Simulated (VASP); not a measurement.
Si7Mo:

```xyz
8
Lattice="5.4466 0.0000 0.0000 0.0000 5.4466 0.0000 0.0000 0.0000 5.4466" Properties=species:S:1:pos:R:3 pbc="T T T"
Si    1.3759    1.3759    1.3759
Si    0.0000    2.7233    2.7233
Si    2.7233    2.7233    0.0000
Si    2.7233    0.0000    2.7233
Si    4.0707    1.3759    4.0707
Si    4.0707    4.0707    1.3759
Si    1.3759    4.0707    4.0707
Mo    0.0000    0.0000    0.0000
```

The cell was generated, and may not be a known phase.

- Program: VASP 6.6.1
- Task: relaxation of cell and atoms
- Functional: PBE
- Potentials or basis: VASP PAW PBE potentials, release 64 (Si, Mo_sv)
- Cutoff: 500 eV
- k mesh: 3 × 3 × 3
- Occupations: gaussian, width 0.2 eV
- Spin: no spin polarisation

At the start: pressure 4.1 GPa; volume 20.20 Å³/atom.

**Question.** How do energy, volume and symmetry change on relaxing?

**Answer.** Over 3 steps the energy falls by 11.5 meV/atom and the volume is 21.08 Å³/atom (+4.4 %); space group P-43m (No. 215, to 0.1 Å) before and after.

The path:
| step | energy change (eV) | largest force (eV/Å) | pressure (GPa) | volume (Å³) |
| --- | --- | --- | --- | --- |
| 1 | 0.0000 | 0.2699 | 4.13 | 161.57 |
| 2 | -0.0446 | 0.1506 | -2.62 | 174.07 |
| 3 | -0.0919 | 0.0150 | -0.02 | 168.67 |

Final structure:
```yaml
crystal:
  lattice:
    - [5.52515, 0.00000, 0.00000]
    - [0.00000, 5.52515, 0.00000]
    - [0.00000, 0.00000, 5.52515]
  atoms:
    - { symbol: Si, position: [0.25342, 0.25342, 0.25342] }
    - { symbol: Si, position: [0.00000, 0.50000, 0.50000] }
    - { symbol: Si, position: [0.50000, 0.50000, 0.00000] }
    - { symbol: Si, position: [0.50000, 0.00000, 0.50000] }
    - { symbol: Si, position: [0.74658, 0.25342, 0.74658] }
    - { symbol: Si, position: [0.74658, 0.74658, 0.25342] }
    - { symbol: Si, position: [0.25342, 0.74658, 0.74658] }
    - { symbol: Mo, position: [0.00000, 0.00000, 0.00000] }
```

Caveat: the k points lie up to 0.38 Å⁻¹ apart in the final cell, too coarse for converged energies and pressures of a metal.

The PBE cell relaxation behind this (8 atoms in its input) took 73 s of wall time on one MPI rank of Intel Xeon 8481C. Command: `mpirun -np 1 vasp_std > vasp.out`. The host was shared with other jobs, which can slow a run.
